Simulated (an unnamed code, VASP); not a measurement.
One calculation of IrRh5, two programs

The input INCAR:

```
SYSTEM = IrRh5
PREC     = Accurate       ! precision mode
ENCUT    = 600            ! plane-wave cutoff, eV
EDIFF    = 1E-6           ! SCF threshold, eV
ISMEAR   = 0              ! smearing method
SIGMA    = 0.1            ! smearing width, eV
LREAL    = .FALSE.        ! projectors in reciprocal space
LASPH    = .TRUE.         ! aspherical terms in the spheres
NELM     = 100            ! most SCF steps
ALGO     = Fast           ! electronic algorithm
ISIF     = 3              ! what is computed and relaxed
LWAVE    = .FALSE.        ! write WAVECAR
LCHARG   = .FALSE.        ! write CHGCAR
GGA      = PE             ! functional
IBRION   = 2              ! ionic algorithm
NSW      = 90             ! ionic steps
EDIFFG   = -0.04          ! ionic threshold
```

Contents of KPOINTS:

```
Automatic mesh
0
G
  6 6 2
  0 0 0
```

POSCAR

```
IrRh5
1.0
    2.6840395900      0.0000000000      0.0000000000
    0.0000000000      2.6840395900      0.0000000000
    0.0000000000      0.0000000000     11.3874155500
Ir Rh
1 5
Direct
    0.0000000000      0.0000000000      0.0000000000
    0.0000000000      0.0000000000      0.6666666700
    0.5000000000      0.5000000000      0.8333333300
    0.5000000000      0.5000000000      0.1666666700
    0.0000000000      0.0000000000      0.3333333300
    0.5000000000      0.5000000000      0.5000000000
```

Input for the unnamed code:

```yaml
crystal:
  lattice:
    - [2.68403959, 0.0, 0.0]
    - [0.0, 2.68403959, 0.0]
    - [0.0, 0.0, 11.38741555]
  atoms:
    - { symbol: Ir, position: [0.0, 0.0, 0.0] }
    - { symbol: Rh, position: [0.0, 0.0, 0.66666667] }
    - { symbol: Rh, position: [0.5, 0.5, 0.83333333] }
    - { symbol: Rh, position: [0.5, 0.5, 0.16666667] }
    - { symbol: Rh, position: [0.0, 0.0, 0.33333333] }
    - { symbol: Rh, position: [0.5, 0.5, 0.5] }
basis:
  ecutwfc: 420
kpoints:
  mp_grid: { grid: [6, 6, 2] }
hamiltonian:
  xc: pbe
scf:
  occupations: { method: gaussian, width: 0.1 }
  lower_state_search: "off"
output:
  forces: true
  stress: true
  eigenvalues: true
relax:
  adjacent_minimum: "off"
  f_tol: 0.04
  max_steps: 70
  cell: { stress_tol: 0.4 }
```

Alike in both runs: task relaxation of cell and atoms; functional PBE; k mesh 6 × 6 × 2; occupations gaussian, width 0.1 eV; no spin polarisation.

|  | VASP | unnamed code |
| --- | --- | --- |
| version | VASP 6.6.1 | unnamed code |
| potentials or method | VASP PAW PBE potentials, release 64 (Ir, Rh_pv) | scalar-relativistic, plane waves, PAW |
| plane-wave cutoff (eV) | 600 | 420 |
| valence electrons in the cell | 84 | 102 |

VASP gave:

| Quantity | Value |
| --- | --- |
| gap on the k mesh at the Fermi level, each at its own relaxed structure (eV) | none |
| relaxed volume (Å³/atom) | 14.13 |
| relaxed length of the cell vector where the two differ most in proportion (Å) | 2.727 |

What did the unnamed code give for the same quantities?

gap on the k mesh at the Fermi level, each at its own relaxed structure (eV): none; relaxed volume (Å³/atom): 14.12; relaxed length of the cell vector where the two differ most in proportion (Å): 2.726.

A gap of «none» marks a metal or a gap that the smearing closes. VASP's potentials hold 84 valence electrons a cell and the unnamed code's 102, so a difference there can come from the potentials and not from the codes.

The k mesh is coarse, so the values compare programs but aren't converged. Spin-orbit coupling is off throughout.

Cost of the runs:

- unnamed code: 20 s of wall time on 1 thread of an Intel Xeon Platinum 8488C (Sapphire Rapids), started by `dft run input.yaml --threads 1 --pin off --max-ram 2560MiB --backend cpu --events-out ev --progress --plain --runs-dir out`.

Each run was timed once on a shared host, so it is rough. The unnamed code's time covers its whole relaxation, of 5 steps. The unnamed code was a development build. These times show the scale of the cost.
